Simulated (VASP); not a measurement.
# Ti3Al (Fm-3m) in VASP: notebook

Ti3Al is run at these levels: PBEsol; tasks: single point.

All numbers are computed with VASP 6.6.1; they aren't measurements. Logs are shortened: lines on timing, memory, paths and dates and some standing lists are left out, and cuts for length are marked.

### Step 1. The cell of the first run

Symmetry: Fm-3m, No. 225, cubic system. The conventional cell has a = 6.382 Å, b = 6.382 Å, c = 6.382 Å, α = 90.00°, β = 90.00°, γ = 90.00°. Ti (site symmetry -43m) has 10 Ti at 2.76 to 3.19 Å and 4 Al at 2.76 Å within 3.6 Å. Ti (site symmetry m-3m) has 8 Ti at 2.76 Å and 6 Al at 3.19 Å within 3.6 Å. Within 3.6 Å of Al (site symmetry m-3m) lie 14 Ti at 2.76 to 3.19 Å.

### Step 2. Single point, PBEsol, collinear spin (16.25 Å³/atom)

INCAR

```
  PREC = Accurate
  ENCUT = 520
  EDIFF = 1E-7
  ISMEAR = 0
  SIGMA = 0.15
  LREAL = False
  LASPH = True
  NELM = 150
  ALGO = Normal
  ISIF = 2
  LWAVE = False
  LCHARG = False
  ISPIN = 2
  MAGMOM = 0.1 0.1 0.1 0
  LORBIT = 11
  NUPDOWN = 0.3
  LMAXMIX = 4
  GGA = PS
  NBANDS = 32
```

KPOINTS

```
regular mesh
0
Gamma
  12 12 12
```

POSCAR

```
Ti3Al
1.0
    0.0000000000      3.1911121595      3.1911121595
    3.1911121595      0.0000000000      3.1911121595
    3.1911121595      3.1911121595      0.0000000000
Ti Al
3 1
Direct
    0.7500000000      0.7500000000      0.7500000000
    0.2500000000      0.2500000000      0.2500000000
    0.0000000000      0.0000000000      0.0000000000
    0.5000000000      0.5000000000      0.5000000000
```

Potentials or basis: VASP PAW PBE potentials, release 64 (Ti_sv, Al).

Run with:

```
> cat potpaw_PBE.64/Ti_sv/POTCAR potpaw_PBE.64/Al/POTCAR > POTCAR
> mpirun -np 1 vasp_std > vasp.out
```

OUTCAR:

```text
PREC = Accurate
   ENCUT = 520
   EDIFF = 1E-7
   ISMEAR = 0
   LREAL = False
   LASPH = True
   NELM = 150
   ISIF = 2
   ISPIN = 2
   LORBIT = 11
   NUPDOWN = 0.3
   GGA = PS

 ion  position               nearest neighbor table
   1  0.750  0.750  0.750-   4 2.76   4 2.76   4 2.76   3 2.76   4 2.76   3 2.76   3 2.76   3 2.76

   2  0.250  0.250  0.250-   3 2.76   3 2.76   3 2.76   3 2.76   4 2.76   4 2.76   4 2.76   4 2.76

   3  0.000  0.000  0.000-   1 2.76   1 2.76   1 2.76   1 2.76   2 2.76   2 2.76   2 2.76   2 2.76

   4  0.500  0.500  0.500-   2 2.76   2 2.76   2 2.76   1 2.76   2 2.76   1 2.76   1 2.76   1 2.76

  LATTYP: Found a face centered cubic cell.
 ALAT       =     6.3822243190

  Lattice vectors:

 A1 = (   0.0000000000,   3.1911121595,   3.1911121595)
 A2 = (   3.1911121595,   0.0000000000,   3.1911121595)
 A3 = (   3.1911121595,   3.1911121595,   0.0000000000)

Analysis of symmetry for initial positions (statically):
=====================================================================
 Subroutine PRICEL returns:
 Original cell was already a primitive cell.

 Routine SETGRP: Setting up the symmetry group for a
 face centered cubic supercell.

 Subroutine GETGRP returns: Found 48 space group operations
 (whereof 48 operations were pure point group operations)
 out of a pool of 48 trial point group operations.

The static configuration has the point symmetry O_h .

Analysis of symmetry for dynamics (positions and initial velocities):
=====================================================================
 Subroutine PRICEL returns:
 Original cell was already a primitive cell.

 Routine SETGRP: Setting up the symmetry group for a
 face centered cubic supercell.

 Subroutine GETGRP returns: Found 48 space group operations
 (whereof 48 operations were pure point group operations)
 out of a pool of 48 trial point group operations.

The dynamic configuration has the point symmetry O_h .

Analysis of structural, dynamic, and magnetic symmetry:
=====================================================================
 Subroutine PRICEL returns:
 Original cell was already a primitive cell.

 Routine SETGRP: Setting up the symmetry group for a
 face centered cubic supercell.

 Subroutine GETGRP returns: Found 48 space group operations
 (whereof 48 operations were pure point group operations)
 out of a pool of 48 trial point group operations.

The overall configuration has the point symmetry O_h .

 Subroutine INISYM returns: Found 48 space group operations
 (whereof 48 operations are pure point group operations),
 and found     1 'primitive' translations

----------------------------------------------------------------------------------------

                                     Primitive cell

  volume of cell :      64.9914

  direct lattice vectors                    reciprocal lattice vectors
     0.000000000  3.191112159  3.191112159    -0.156685185  0.156685185  0.156685185
     3.191112159  0.000000000  3.191112159     0.156685185 -0.156685185  0.156685185
     3.191112159  3.191112159  0.000000000     0.156685185  0.156685185 -0.156685185

  length of vectors
     4.512914095  4.512914095  4.512914095     0.271386702  0.271386702  0.271386702

  position of ions in fractional coordinates (direct lattice)
     0.750000000  0.750000000  0.750000000
     0.250000000  0.250000000  0.250000000
     0.000000000  0.000000000  0.000000000
     0.500000000  0.500000000  0.500000000

  ion indices of the primitive-cell ions
   primitive index   ion index
                 1           1
                 2           2
                 3           3
                 4           4

----------------------------------------------------------------------------------------

 KPOINTS: regular mesh

Automatic generation of k-mesh.
 Grid dimensions read from file:
 generate k-points for:   12   12   12

 Generating k-lattice:

  Cartesian coordinates                     Fractional coordinates (reciprocal lattice)
    -0.013057099  0.013057099  0.013057099     0.083333333  0.000000000  0.000000000
     0.013057099 -0.013057099  0.013057099     0.000000000  0.083333333  0.000000000
     0.013057099  0.013057099 -0.013057099     0.000000000  0.000000000  0.083333333

  Length of vectors
     0.022615558  0.022615558  0.022615558

  Shift w.r.t. Gamma in fractional coordinates (k-lattice)
     0.000000000  0.000000000  0.000000000

 Subroutine IBZKPT returns following result:
 ===========================================

 Found     72 irreducible k-points:

 Following reciprocal coordinates:
            Coordinates               Weight
  0.000000  0.000000  0.000000      1.000000
  0.083333  0.000000  0.000000      8.000000
  0.166667  0.000000  0.000000      8.000000
  0.250000  0.000000  0.000000      8.000000
  0.333333  0.000000  0.000000      8.000000
  0.416667  0.000000  0.000000      8.000000
[... 16 lines left out ...]
  0.500000  0.166667  0.000000     24.000000
 -0.416667  0.166667  0.000000     24.000000
 [... further k-points ...]
   k-points           NKPTS =     72   k-points in BZ     NKDIM =     72   number of bands    NBANDS=     32
   number of dos      NEDOS =    301   number of ions     NIONS =      4
   total plane-waves  NPLWV =  46656
   dimension x,y,z NGX =    36 NGY =   36 NGZ =   36
   dimension x,y,z NGXF=    72 NGYF=   72 NGZF=   72
   ions per type =               3   1
   NGX,Y,Z   is equivalent  to a cutoff of  13.26, 13.26, 13.26 a.u.
   NGXF,Y,Z  is equivalent  to a cutoff of  26.52, 26.52, 26.52 a.u.
 SYSTEM =  unknown system
   PREC   = accura    normal or accurate (medium, high low for compatibility)
   ISTART =      0    job   : 0-new  1-cont  2-samecut
   ICHARG =      2    charge: 1-file 2-atom 10-const
   ISPIN  =      2    spin polarized calculation?
   LNONCOLLINEAR =      F non collinear calculations
   LSORBIT =      F    spin-orbit coupling
   LASPH  =      T    aspherical Exc in radial PAW
   ENCUT  =  520.0 eV  38.22 Ry    6.18 a.u.   8.39  8.39  8.39*2*pi/ulx,y,z
   NELM   =    150;   NELMIN=  2; NELMDL= -5     # of ELM steps
   EDIFF  = 0.1E-06   stopping-criterion for ELM
   LREAL  =      F    real-space projection
   EDIFFG = 0.1E-05   stopping-criterion for IOM
   NSW    =      0    number of steps for IOM
   IBRION =     -1    ionic relax: 0-MD 1-quasi-New 2-CG
   NFREE  =      0    steps in history (QN), initial steepest desc. (CG)
   ISIF   =      2    stress and relaxation
   ISYM   =      2    0-nonsym 1-usesym 2-fastsym
   POTIM  = 0.5000    time-step for ionic-motion
   TEBEG  =    0.0;   TEEND  =   0.0 temperature during run
   PSTRESS=    0.0 pullay stress
   NELECT =      39.0000    total number of electrons
   NUPDOWN=       0.3000    fix difference up-down
   EMIN   =  10.00;   EMAX   =-10.00  energy-range for DOS
   EFERMI =   0.00;   METHOD = LEGACY
   ISMEAR =     0;   SIGMA  =   0.15  broadening in eV -4-tet -1-fermi 0-gaus
   EFERMI_NEDOS =   21; number of points for ismear=-14 and -15
   IALGO  =     38    algorithm
   IMIX   =      4    mixing-type and parameters
     AMIX     =   0.40;   BMIX     =  1.00
     AMIX_MAG =   1.60;   BMIX_MAG =  1.00
  volume/ion in A,a.u.               =      16.25       109.65
  Fermi-wavevector in a.u.,A,eV,Ry     =   1.380843  2.609415 25.942601  1.906727
  Thomas-Fermi vector in A             =   2.505683
   LORBIT       =     11    0 simple, 1 ext, 2 COOP (PROOUT), +10 PAW based schemes
   GGA     = PS    functional components
   LHFCALC =     F    Hartree Fock is set to
   AEXX    =    0.0000 exact exchange contribution
   IVDW    =     0    specifies the selected vdW correction
   LEPSILON=     F    determine dielectric tensor
   LRPA    =     F    only Hartree local field effects (RPA)
 spin polarized calculation
 Gauss-broadening in eV      SIGMA  =   0.15
  energy-cutoff  :      520.00
  volume of cell :       64.99
 maximum number of plane-waves:      1807
 NGX is ok and might be reduce to    36

 number of electron      39.0000011 magnetization       0.3000000

 Free energy of the ion-electron system (eV)
  ---------------------------------------------------
  ext. energy  EPLUGINS =         0.00000000
  ---------------------------------------------------
  free energy    TOTEN  =       -29.72607471 eV

  energy without entropy =      -29.64164556  energy(sigma->0) =      -29.68386014

 E-fermi :   8.3802     XC(G=0): -11.5480

 val. band max:        8.3668515777   @ k =  -0.4167   0.5000   0.0833
 cond. band min:       8.3386781070   @ k =   0.5000   0.1667   0.0833
 fundamental gap:     -0.0281734707
 Fermi energy:         8.3384791413

 spin component 1

 k-point     1 :       0.0000    0.0000    0.0000
  band No.  band energies     occupation
      1     -47.9530      1.00000
      2     -47.8597      1.00000
      3     -47.6896      1.00000
      4     -24.3690      1.00000
      5     -24.3690      1.00000
      6     -24.3690      1.00000
[... 805 lines left out ...]
     30      12.9744      0.00000
     31      13.2042      0.00000

 [... further k-points ...]

 spin component 2

 k-point     1 :       0.0000    0.0000    0.0000
  band No.  band energies     occupation
      1     -47.9212      1.00000
      2     -47.8502      1.00000
      3     -47.5242      1.00000
      4     -24.3119      1.00000
      5     -24.3119      1.00000
      6     -24.3119      1.00000
[... 805 lines left out ...]
     30      13.0222      0.00000
     31      13.2430      0.00000

 [... further k-points ...]

 [bands above 31 left out]

------------------------ aborting loop because EDIFF is reached ----------------------------------------

  FORCE on cell =-STRESS in cart. coord.  units (eV):
  Direction    XX          YY          ZZ          XY          YZ          ZX
  --------------------------------------------------------------------------------------
  -------------------------------------------------------------------------------------
  Total       -0.2756394     -0.2756394     -0.2756394      0.0000000      0.0000000     -0.0000000
  in kB       -6.7950962     -6.7950962     -6.7950962      0.0000000      0.0000000     -0.0000000
  external PRESSURE =      -6.7950962 kB  Pullay stress =       0.0000000 kB

 VOLUME and BASIS-vectors are now :
 -----------------------------------------------------------------------------
  energy-cutoff  :      520.00
  volume of cell :       64.99
      direct lattice vectors                 reciprocal lattice vectors
     0.000000000  3.191112159  3.191112159    -0.156685185  0.156685185  0.156685185
     3.191112159  0.000000000  3.191112159     0.156685185 -0.156685185  0.156685185
     3.191112159  3.191112159  0.000000000     0.156685185  0.156685185 -0.156685185

 POSITION                                       TOTAL-FORCE (eV/Angst)
 -----------------------------------------------------------------------------------
      4.78667      4.78667      4.78667         0.000000      0.000000      0.000000
      1.59556      1.59556      1.59556        -0.000000     -0.000000      0.000000
      0.00000      0.00000      0.00000        -0.000000      0.000000     -0.000000
      3.19111      3.19111      3.19111        -0.000000      0.000000     -0.000000
 -----------------------------------------------------------------------------------
    total drift:                                0.000000      0.000000      0.000000

  FREE ENERGIE OF THE ION-ELECTRON SYSTEM (eV)
  ---------------------------------------------------
  free  energy   TOTEN  =       -29.7260747146 eV

  energy  without entropy=      -29.6416455569  energy(sigma->0) =      -29.68386014

 total charge

# of ion       s       p       d       tot
------------------------------------------
    1        2.221   6.134   1.936  10.291
    2        2.221   6.134   1.936  10.291
    3        2.262   6.096   1.999  10.357
    4        0.409   0.428   0.000   0.837
--------------------------------------------------
tot          7.113  18.793   5.871  31.777

 magnetization (x)

# of ion       s       p       d       tot
------------------------------------------
    1        0.000   0.006   0.008   0.014
    2        0.000   0.006   0.008   0.014
    3        0.003   0.003   0.206   0.212
    4       -0.001  -0.003   0.000  -0.004
--------------------------------------------------
tot          0.002   0.012   0.222   0.236
```

It took 7.9 min on 1 thread of AMD EPYC 7R13 (Zen 3), shared host; peak memory 0.35 GiB.

Results:

* Free energy: -29.7261 eV
* Pressure: -0.7 GPa
* Net moment: 0.30 μB per cell
* Site moments: Ti +0.01, +0.21 (each value once); Al -0.00 μB
* Valence electrons inside the program's atomic spheres: Ti 10.29, 10.36 (each value once); Al 0.84

Caveat: the PAW data sets were made with another functional, which shifts forces and pressure a little; the total moment is fixed, so each spin has its own Fermi level and the state may be an excited one.

### Step 3. Single point, PBEsol, collinear spin (17.26 Å³/atom)

This run uses another cell than the first one, of 17.26 Å³/atom.

INCAR

```
PREC = Accurate ; ENCUT = 520
EDIFF = 1E-6 ; ISMEAR = 0
SIGMA = 0.15 ; LREAL = F
LASPH = T ; NELM = 150
ALGO = Normal ; ISIF = 2
LWAVE = F ; LCHARG = F
ISPIN = 2 ; MAGMOM = 0.4 0.4 0.4 0
LORBIT = 11 ; NUPDOWN = 1.2
LMAXMIX = 4 ; GGA = PS
NBANDS = 32
```

KPOINTS

```
Automatic mesh
0
Gamma
  12 12 12
```

POSCAR

```
Ti3Al
1.0
    0.0000000000      3.2562326158      3.2562326158
    3.2562326158      0.0000000000      3.2562326158
    3.2562326158      3.2562326158      0.0000000000
Ti Al
3 1
Direct
    0.7500000000      0.7500000000      0.7500000000
    0.2500000000      0.2500000000      0.2500000000
    0.0000000000      0.0000000000      0.0000000000
    0.5000000000      0.5000000000      0.5000000000
```

Potentials or basis: VASP PAW PBE potentials, release 64 (Ti_sv, Al).

Run with:

```
> cat potpaw_PBE.64/Ti_sv/POTCAR potpaw_PBE.64/Al/POTCAR > POTCAR
> mpirun -np 1 vasp_std > vasp.out
```

It took 8.3 min on 1 thread of AMD EPYC 7R13 (Zen 3), shared host; peak memory 0.36 GiB.

The run converged. Its results:

```
Free energy                                           : -29.6642 eV
Pressure                                              : -6.7 GPa
Net moment                                            : 1.20 μB per cell
Site moments                                          : Ti +0.10, +0.73 (each value once); Al -0.01 μB
Valence electrons inside the program's atomic spheres : Ti 10.22, 10.29 (each value once); Al 0.81
```

Caveat: the cell stands under tension; the PAW data sets were made with another functional, which shifts forces and pressure a little; the total moment is fixed, so each spin has its own Fermi level and the state may be an excited one.

### Step 4. Single point, PBEsol (16.25 Å³/atom)

INCAR

```
ALGO = Fast
EDIFF = 1E-6
ENCUT = 520
GGA = PS
ISIF = 2
ISMEAR = 0
LASPH = T
LCHARG = T
LELF = T
LREAL = F
LVHAR = T
LWAVE = F
NBANDS = 28
NELM = 100
PREC = Accurate
SIGMA = 0.15
```

KPOINTS

```
k-points
0
Gamma
  12 12 12
```

POSCAR

```
Ti3Al
1.0
    0.0000000000      3.1911121595      3.1911121595
    3.1911121595      0.0000000000      3.1911121595
    3.1911121595      3.1911121595      0.0000000000
Ti Al
3 1
Direct
    0.7500000000      0.7500000000      0.7500000000
    0.2500000000      0.2500000000      0.2500000000
    0.0000000000      0.0000000000      0.0000000000
    0.5000000000      0.5000000000      0.5000000000
```

Run with:

```
> cat potpaw_PBE.64/Ti_sv/POTCAR potpaw_PBE.64/Al/POTCAR > POTCAR
> mpirun -np 1 vasp_std > vasp.out
```

Wall time 4.9 min (1 thread of AMD EPYC 9R45 (Zen 5), shared host); peak memory 0.25 GiB.

It converged, with:

```yaml
Free_energy: -29.7228 eV
Pressure: -0.7 GPa
Band_gap_on_the_k_mesh: zero (an odd number of electrons rules out a gap without spin polarisation)
```

Levels at points of the mesh, in eV from the Fermi level:
```
           k point  band 15  band 16  band 17  band 18  band 19  band 20  band 21  band 22  band 23  band 24
(0.00, 0.00, 0.00)    -1.74    -1.74    -1.73    -1.73     0.04     0.04     0.04     2.35     2.35     2.35
(0.50, 0.00, 0.00)    -1.93    -1.93    -0.38    -0.32    -0.32    -0.04    -0.04     0.83     1.04     1.04
(0.50, 0.50, 0.00)    -2.01    -1.99    -0.58    -0.58    -0.12    -0.10    -0.10     1.15     1.27     1.27
```

Caveat: the PAW data sets were made with another functional, which shifts forces and pressure a little.

### Step 5. The runs side by side

```csv
spin,fixed moment (μB),cell,pressure (GPa),moment (μB)
collinear,0.3,"a = 4.513 Å, angles 60.0°, 4 atoms",-0.7,0.30
collinear,1.2,"a = 4.605 Å, angles 60.0°, 4 atoms",-6.7,1.20
off,-,"a = 4.513 Å, angles 60.0°, 4 atoms",-0.7,-
```

Alike in all rows: task single point; level PBEsol; potentials or basis VASP PAW PBE potentials, release 64 (Ti_sv, Al); k mesh 12 × 12 × 12; cutoff (eV) 520; smearing gaussian 0.15 eV.

Caveats: the PAW data sets were made with another functional, which shifts forces and pressure a little; the total moment is fixed, so each spin has its own Fermi level and the state may be an excited one (at least some runs); the cell stands under tension (at least some runs).

Absolute energies hang on the potentials; compare differences alone.
